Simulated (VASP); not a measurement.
# Sb in VASP: further runs, part 3 of 3

VASP 6.6.1. Earlier steps stand in the parts before.

**5. Electric field gradients, PBEsol (equal xx and yy strain of +1 %)**

INCAR reads:

```
PREC     = Accurate       # precision mode
ENCUT    = 400            # plane-wave cutoff, eV
EDIFF    = 1E-8           # SCF threshold, eV
ISMEAR   = -1             # smearing method
SIGMA    = 0.08           # smearing width, eV
LREAL    = False          # projectors in reciprocal space
LASPH    = True           # aspherical terms in the spheres
NELM     = 120            # most SCF steps
ALGO     = Normal         # electronic algorithm
ISIF     = 2              # what is computed and relaxed
LWAVE    = False          # write WAVECAR
LCHARG   = False          # write CHGCAR
GGA      = PS             # functional
LEFG     = True         
NBANDS   = 8              # bands
GGA_COMPAT= False
```

KPOINTS reads:

```
Automatic mesh
0
Gamma
  12 12 12
```

POSCAR reads:

```
Sb
1.0
    3.1916000000      0.0000000000      0.0000000000
    0.0000000000      3.1916000000      0.0000000000
    0.0000000000      0.0000000000      3.1600000000
Sb
1
Direct
    0.0000000000      0.0000000000      0.0000000000
```

Potentials or basis: VASP PAW PBE potentials, release 64 (Sb).

Started as:

```sh
$ cat potpaw_PBE.64/Sb/POTCAR > POTCAR
$ mpirun -np 1 vasp_std > vasp.out
```

OUTCAR:

```text
PREC = Accurate
   ENCUT = 400
   EDIFF = 1E-8
   ISMEAR = -1
   LREAL = False
   LASPH = True
   NELM = 120
   ISIF = 2
   GGA = PS

 ion  position               nearest neighbor table
   1  0.000  0.000  0.000-

  LATTYP: Found a simple tetragonal cell.
 ALAT       =     3.1916000000
 C/A-ratio  =     0.9900990099

  Lattice vectors:

 A1 = (   3.1916000000,   0.0000000000,   0.0000000000)
 A2 = (   0.0000000000,   3.1916000000,   0.0000000000)
 A3 = (   0.0000000000,   0.0000000000,   3.1600000000)

Analysis of symmetry for initial positions (statically):
=====================================================================
 Subroutine PRICEL returns:
 Original cell was already a primitive cell.

 Routine SETGRP: Setting up the symmetry group for a
 simple tetragonal supercell.

 Subroutine GETGRP returns: Found 16 space group operations
 (whereof 16 operations were pure point group operations)
 out of a pool of 16 trial point group operations.

The static configuration has the point symmetry D_4h.

Analysis of symmetry for dynamics (positions and initial velocities):
=====================================================================
 Subroutine PRICEL returns:
 Original cell was already a primitive cell.

 Routine SETGRP: Setting up the symmetry group for a
 simple tetragonal supercell.

 Subroutine GETGRP returns: Found 16 space group operations
 (whereof 16 operations were pure point group operations)
 out of a pool of 16 trial point group operations.

The dynamic configuration has the point symmetry D_4h.

 Subroutine INISYM returns: Found 16 space group operations
 (whereof 16 operations are pure point group operations),
 and found     1 'primitive' translations

----------------------------------------------------------------------------------------

                                     Primitive cell

  volume of cell :      32.1887

  direct lattice vectors                    reciprocal lattice vectors
     3.191600000  0.000000000  0.000000000     0.313322471  0.000000000  0.000000000
     0.000000000  3.191600000  0.000000000     0.000000000  0.313322471  0.000000000
     0.000000000  0.000000000  3.160000000     0.000000000  0.000000000  0.316455696

  length of vectors
     3.191600000  3.191600000  3.160000000     0.313322471  0.313322471  0.316455696

  position of ions in fractional coordinates (direct lattice)
     0.000000000  0.000000000  0.000000000

  ion indices of the primitive-cell ions
   primitive index   ion index
                 1           1

----------------------------------------------------------------------------------------

 KPOINTS: Automatic mesh

Automatic generation of k-mesh.
 Grid dimensions read from file:
 generate k-points for:   12   12   12

 Generating k-lattice:
[... 66 lines left out ...]
   IBRION =     -1    ionic relax: 0-MD 1-quasi-New 2-CG
   NFREE  =      0    steps in history (QN), initial steepest desc. (CG)
   ISIF   =      2    stress and relaxation
   ISYM   =      2    0-nonsym 1-usesym 2-fastsym
   POTIM  = 0.5000    time-step for ionic-motion
   TEBEG  =    0.0;   TEEND  =   0.0 temperature during run
   PSTRESS=    0.0 pullay stress
   NELECT =       5.0000    total number of electrons
   NUPDOWN=      -1.0000    fix difference up-down
   EMIN   =  10.00;   EMAX   =-10.00  energy-range for DOS
   EFERMI =   0.00;   METHOD = LEGACY
   ISMEAR =    -1;   SIGMA  =   0.08  broadening in eV -4-tet -1-fermi 0-gaus
   EFERMI_NEDOS =   21; number of points for ismear=-14 and -15
   IALGO  =     38    algorithm
   IMIX   =      4    mixing-type and parameters
     AMIX     =   0.40;   BMIX     =  1.00
     AMIX_MAG =   1.60;   BMIX_MAG =  1.00
  volume/ion in A,a.u.               =      32.19       217.22
  Fermi-wavevector in a.u.,A,eV,Ry     =   0.880029  1.663013 10.537039  0.774451
  Thomas-Fermi vector in A             =   2.000333
   LORBIT       =      0    0 simple, 1 ext, 2 COOP (PROOUT), +10 PAW based schemes
   GGA     = PS    functional components
   LHFCALC =     F    Hartree Fock is set to
   AEXX    =    0.0000 exact exchange contribution
   IVDW    =     0    specifies the selected vdW correction
   LEPSILON=     F    determine dielectric tensor
   LRPA    =     F    only Hartree local field effects (RPA)
 non-spin polarized calculation
  energy-cutoff  :      400.00
  volume of cell :       32.19
 maximum number of plane-waves:       608
 NGX is ok and might be reduce to    24

 number of electron       5.0000001 magnetization

 Free energy of the ion-electron system (eV)
  ---------------------------------------------------
  ext. energy  EPLUGINS =         0.00000000
  ---------------------------------------------------
  free energy    TOTEN  =        -4.46338380 eV

  energy without entropy =       -4.44754662  energy(sigma->0) =       -4.45546521

 E-fermi :   6.1209     XC(G=0):  -9.4368

 val. band max:        6.1203269532   @ k =   0.4167   0.4167   0.3333
 cond. band min:       6.1336033859   @ k =   0.2500   0.0833   0.4167
 fundamental gap:      0.0132764327
 Fermi energy:         6.1209119796

 k-point     1 :       0.0000    0.0000    0.0000
  band No.  band energies     occupation
      1      -5.7763      2.00000
      2       9.0462      0.00000
      3       9.0462      0.00000
      4       9.3065      0.00000
      5      12.8803      0.00000
      6      12.9782      0.00000
      7      13.7670      0.00000
      8      23.2669      0.00000
[... 243 lines left out ...]
 k-point    24 :       0.4167    0.3333    0.0000
  band No.  band energies     occupation
      1      -2.5421      2.00000
      2       2.6834      2.00000
      3       4.3516      2.00000
      4      10.2121      0.00000
      5      12.0734      0.00000
      6      16.6658      0.00000
      7      18.8329      0.00000
      8      19.0393      0.00000

 [... further k-points ...]

------------------------ aborting loop because EDIFF is reached ----------------------------------------

  FORCE on cell =-STRESS in cart. coord.  units (eV):
  Direction    XX          YY          ZZ          XY          YZ          ZX
  --------------------------------------------------------------------------------------
  -------------------------------------------------------------------------------------
  Total       -1.1149269     -1.1149269     -0.9880849      0.0000000      0.0000000     -0.0000000
  in kB      -55.4948888    -55.4948888    -49.1813937      0.0000000      0.0000000     -0.0000000
  external PRESSURE =     -53.3903905 kB  Pullay stress =       0.0000000 kB

 VOLUME and BASIS-vectors are now :
 -----------------------------------------------------------------------------
  energy-cutoff  :      400.00
  volume of cell :       32.19
      direct lattice vectors                 reciprocal lattice vectors
     3.191600000  0.000000000  0.000000000     0.313322471  0.000000000  0.000000000
     0.000000000  3.191600000  0.000000000     0.000000000  0.313322471  0.000000000
     0.000000000  0.000000000  3.160000000     0.000000000  0.000000000  0.316455696

 POSITION                                       TOTAL-FORCE (eV/Angst)
 -----------------------------------------------------------------------------------
      0.00000      0.00000      0.00000         0.000000      0.000000      0.000000
 -----------------------------------------------------------------------------------
    total drift:                               -0.000000      0.000000      0.000000

  FREE ENERGIE OF THE ION-ELECTRON SYSTEM (eV)
  ---------------------------------------------------
  free  energy   TOTEN  =        -4.4633838050 eV

  energy  without entropy=       -4.4475466177  energy(sigma->0) =       -4.45546521

 Electric field gradients (V/A^2)
---------------------------------------------------------------------
 ion       V_xx      V_yy      V_zz      V_xy      V_xz      V_yz
---------------------------------------------------------------------
   1      -0.206    -0.206     0.411    -0.000     0.000     0.000
---------------------------------------------------------------------

 Electric field gradients after diagonalization (V/A^2)
 (convention: |V_zz| > |V_xx| > |V_yy|)
----------------------------------------------------------------------
 ion       V_xx      V_yy      V_zz     asymmetry (V_yy - V_xx)/ V_zz
----------------------------------------------------------------------
   1      -0.206    -0.206     0.411       0.000
----------------------------------------------------------------------

           NMR quadrupolar parameters

 Cq : quadrupolar parameter    Cq=e*Q*V_zz/h
 eta: asymmetry parameters     (V_yy - V_xx)/ V_zz
 Q  : nuclear electric quadrupole moment in mb (millibarn)
----------------------------------------------------------------------
 ion       Cq(MHz)       eta       Q (mb)
----------------------------------------------------------------------
   1       0.001       0.000       1.000
----------------------------------------------------------------------
```

Run time: 14 s. Hardware: 1 thread of Intel Xeon 8481C, shared host; peak memory 0.16 GiB.

Results:

```
Free energy                             : -4.4634 eV
Pressure                                : -5.3 GPa
Band gap on the k mesh                  : zero (an odd number of electrons rules out a gap without spin polarisation)
Largest electric field gradient by atom : Sb +0.4 V/Å²
```

Stress tensor (GPa, compression positive):
```
-5.55  0.00  0.00
 0.00 -5.55  0.00
 0.00  0.00 -4.92
```

Levels at points of the mesh, in eV from the Fermi level:
```
           k point  band 1  band 2  band 3  band 4  band 5  band 6  band 7  band 8
(0.00, 0.00, 0.00)  -11.90    2.93    2.93    3.19    6.76    6.86    7.65   17.15
(0.50, 0.00, 0.00)   -9.78   -5.14    4.66    4.93    8.79   10.28   10.85   11.09
(0.50, 0.50, 0.00)   -7.57   -3.28   -3.28    2.32    6.66   12.29   13.06   13.06
(0.00, 0.00, 0.50)   -9.66   -5.16    4.76    4.76    8.80   10.16   10.82   11.09
(0.50, 0.00, 0.50)   -7.44   -3.32   -3.19    2.34    6.49   12.21   12.85   12.89
(0.50, 0.50, 0.50)   -5.02   -1.61   -1.47   -1.47    4.83    4.83    4.91    6.94
```

Electric field gradients, principal values (V/Å²):
```csv
atom,least,middle,greatest (by size)
1 Sb,-0.206,-0.206,0.411
```

Caveat: the cell differs from its parent crystal (equal xx and yy strain of +1 %); the cell stands under tension; without QUAD_EFG the Cq values of the log hold for a quadrupole moment of 1 mb, not for the nuclei; the PAW data sets were made with another functional, which shifts forces and pressure a little; spin-orbit coupling is left out, which moves the levels of the heavy elements; an odd number of electrons without spin polarisation forces a metal; a magnetic or distorted state may lie lower.

**6. Electric field gradients, PBEsol (equal xx and yy strain of +2 %)**

INCAR reads:

```
SYSTEM = Sb
PREC = Accurate
ENCUT = 400
EDIFF = 1E-8
ISMEAR = -1
SIGMA = 0.08
LREAL = .FALSE.
LASPH = .TRUE.
NELM = 120
ALGO = Normal
ISIF = 2
LWAVE = .FALSE.
LCHARG = .FALSE.
GGA = PS
LEFG = .TRUE.
NBANDS = 8
GGA_COMPAT = .FALSE.
```

KPOINTS reads:

```
regular mesh
0
G
  12 12 12
  0 0 0
```

POSCAR reads:

```
Sb
1.0
    3.2232000000      0.0000000000      0.0000000000
    0.0000000000      3.2232000000      0.0000000000
    0.0000000000      0.0000000000      3.1600000000
Sb
1
Direct
    0.0000000000      0.0000000000      0.0000000000
```

Potentials or basis: VASP PAW PBE potentials, release 64 (Sb).

Started as:

```sh
$ cat potpaw_PBE.64/Sb/POTCAR > POTCAR
$ mpirun -np 1 vasp_std > vasp.out
```

OUTCAR:

```text
SYSTEM = Sb
   PREC = Accurate
   ENCUT = 400
   EDIFF = 1E-8
   ISMEAR = -1
   LREAL = .FALSE.
   LASPH = .TRUE.
   NELM = 120
   ISIF = 2
   GGA = PS

 ion  position               nearest neighbor table
   1  0.000  0.000  0.000-

  LATTYP: Found a simple tetragonal cell.
 ALAT       =     3.2232000000
 C/A-ratio  =     0.9803921569

  Lattice vectors:

 A1 = (   3.2232000000,   0.0000000000,   0.0000000000)
 A2 = (   0.0000000000,   3.2232000000,   0.0000000000)
 A3 = (   0.0000000000,   0.0000000000,   3.1600000000)

Analysis of symmetry for initial positions (statically):
=====================================================================
 Subroutine PRICEL returns:
 Original cell was already a primitive cell.

 Routine SETGRP: Setting up the symmetry group for a
 simple tetragonal supercell.

 Subroutine GETGRP returns: Found 16 space group operations
 (whereof 16 operations were pure point group operations)
 out of a pool of 16 trial point group operations.

The static configuration has the point symmetry D_4h.

Analysis of symmetry for dynamics (positions and initial velocities):
=====================================================================
 Subroutine PRICEL returns:
 Original cell was already a primitive cell.

 Routine SETGRP: Setting up the symmetry group for a
 simple tetragonal supercell.

 Subroutine GETGRP returns: Found 16 space group operations
 (whereof 16 operations were pure point group operations)
 out of a pool of 16 trial point group operations.

The dynamic configuration has the point symmetry D_4h.

 Subroutine INISYM returns: Found 16 space group operations
 (whereof 16 operations are pure point group operations),
 and found     1 'primitive' translations

[... 153 lines left out ...]
      5      12.5771      0.00000
      6      12.7158      0.00000
      7      13.5023      0.00000
      8      22.8332      0.00000
[... 243 lines left out ...]
 k-point    24 :       0.4167    0.3333    0.0000
  band No.  band energies     occupation
      1      -2.7787      2.00000
      2       2.5242      2.00000
      3       4.1181      2.00000
      4       9.9857      0.00000
      5      11.8296      0.00000
      6      16.4550      0.00000
      7      18.6590      0.00000
      8      18.8448      0.00000

 [... further k-points ...]

------------------------ aborting loop because EDIFF is reached ----------------------------------------

  FORCE on cell =-STRESS in cart. coord.  units (eV):
  Direction    XX          YY          ZZ          XY          YZ          ZX
  --------------------------------------------------------------------------------------
  -------------------------------------------------------------------------------------
  Total       -1.3201640     -1.3201640     -1.0469826      0.0000000      0.0000000      0.0000000
  in kB      -64.4283299    -64.4283299    -51.0961819      0.0000000      0.0000000      0.0000000
  external PRESSURE =     -59.9842806 kB  Pullay stress =       0.0000000 kB

 VOLUME and BASIS-vectors are now :
 -----------------------------------------------------------------------------
  energy-cutoff  :      400.00
  volume of cell :       32.83
      direct lattice vectors                 reciprocal lattice vectors
     3.223200000  0.000000000  0.000000000     0.310250683  0.000000000  0.000000000
     0.000000000  3.223200000  0.000000000     0.000000000  0.310250683  0.000000000
     0.000000000  0.000000000  3.160000000     0.000000000  0.000000000  0.316455696

 POSITION                                       TOTAL-FORCE (eV/Angst)
 -----------------------------------------------------------------------------------
      0.00000      0.00000      0.00000         0.000000      0.000000      0.000000
 -----------------------------------------------------------------------------------
    total drift:                               -0.000000      0.000000      0.000000

  FREE ENERGIE OF THE ION-ELECTRON SYSTEM (eV)
  ---------------------------------------------------
  free  energy   TOTEN  =        -4.4394057025 eV

  energy  without entropy=       -4.4235091638  energy(sigma->0) =       -4.43145743

 Electric field gradients (V/A^2)
---------------------------------------------------------------------
 ion       V_xx      V_yy      V_zz      V_xy      V_xz      V_yz
---------------------------------------------------------------------
   1       0.681     0.681    -1.363    -0.000     0.000    -0.000
---------------------------------------------------------------------

 Electric field gradients after diagonalization (V/A^2)
 (convention: |V_zz| > |V_xx| > |V_yy|)
----------------------------------------------------------------------
 ion       V_xx      V_yy      V_zz     asymmetry (V_yy - V_xx)/ V_zz
----------------------------------------------------------------------
   1       0.681     0.681    -1.363       0.000
----------------------------------------------------------------------

           NMR quadrupolar parameters

 Cq : quadrupolar parameter    Cq=e*Q*V_zz/h
 eta: asymmetry parameters     (V_yy - V_xx)/ V_zz
 Q  : nuclear electric quadrupole moment in mb (millibarn)
----------------------------------------------------------------------
 ion       Cq(MHz)       eta       Q (mb)
----------------------------------------------------------------------
   1      -0.003       0.000       1.000
----------------------------------------------------------------------
```

Run time: 18 s. Hardware: 1 thread of Intel Xeon 8481C, shared host; peak memory 0.16 GiB.

Results:

| Quantity | Value |
| --- | --- |
| Free energy | -4.4394 eV |
| Pressure | -6.0 GPa |
| Band gap on the k mesh | zero (an odd number of electrons rules out a gap without spin polarisation) |
| Largest electric field gradient by atom | Sb -1.4 V/Å² |

Levels at points of the mesh, in eV from the Fermi level:
```tsv
k point	band 1	band 2	band 3	band 4	band 5	band 6
(0.00, 0.00, 0.00)	-11.75	2.80	2.80	3.31	6.69	6.83
(0.50, 0.00, 0.00)	-9.74	-4.99	4.45	4.97	8.72	10.25
(0.50, 0.50, 0.00)	-7.65	-3.20	-3.20	2.38	6.61	12.20
(0.00, 0.00, 0.50)	-9.51	-5.05	4.64	4.64	8.76	10.03
(0.50, 0.00, 0.50)	-7.40	-3.29	-3.03	2.42	6.27	12.04
(0.50, 0.50, 0.50)	-5.11	-1.66	-1.38	-1.38	4.85	4.85
```

Electric field gradients, principal values (V/Å²):
| atom | least | middle | greatest (by size) |
| --- | --- | --- | --- |
| 1 Sb | 0.681 | 0.681 | -1.363 |

Caveat: the cell differs from its parent crystal (equal xx and yy strain of +2 %); the cell stands under tension; without QUAD_EFG the Cq values of the log hold for a quadrupole moment of 1 mb, not for the nuclei; the PAW data sets were made with another functional, which shifts forces and pressure a little; spin-orbit coupling is left out, which moves the levels of the heavy elements; an odd number of electrons without spin polarisation forces a metal; a magnetic or distorted state may lie lower.

**7. Summary**

```csv
cell,gap on the mesh (eV),pressure (GPa)
"a = 3.160 Å, angles 91.1°, 1 atom",none,-4.6
"a = 3.160 Å, angles 88.8°, 1 atom",none,-4.6
"a = 3.097, b = 3.097, c = 3.160 Å, 1 atom",none,-2.8
"a = 3.192, b = 3.192, c = 3.160 Å, 1 atom",none,-5.3
"a = 3.223, b = 3.223, c = 3.160 Å, 1 atom",none,-6.0
```

Alike in all rows: task electric field gradients; level PBEsol; potentials or basis VASP PAW PBE potentials, release 64 (Sb); no spin polarisation; k mesh 12 × 12 × 12; cutoff (eV) 400; smearing fermi-dirac 0.08 eV.

Caveats: the PAW data sets were made with another functional, which shifts forces and pressure a little; spin-orbit coupling is left out, which moves the levels of the heavy elements; an odd number of electrons without spin polarisation forces a metal; a magnetic or distorted state may lie lower; the cell stands under tension (at least some runs).

Absolute energies hang on the potentials; compare differences alone.

The gap in the log of VASP goes by the Fermi energy; the results here count the filled bands.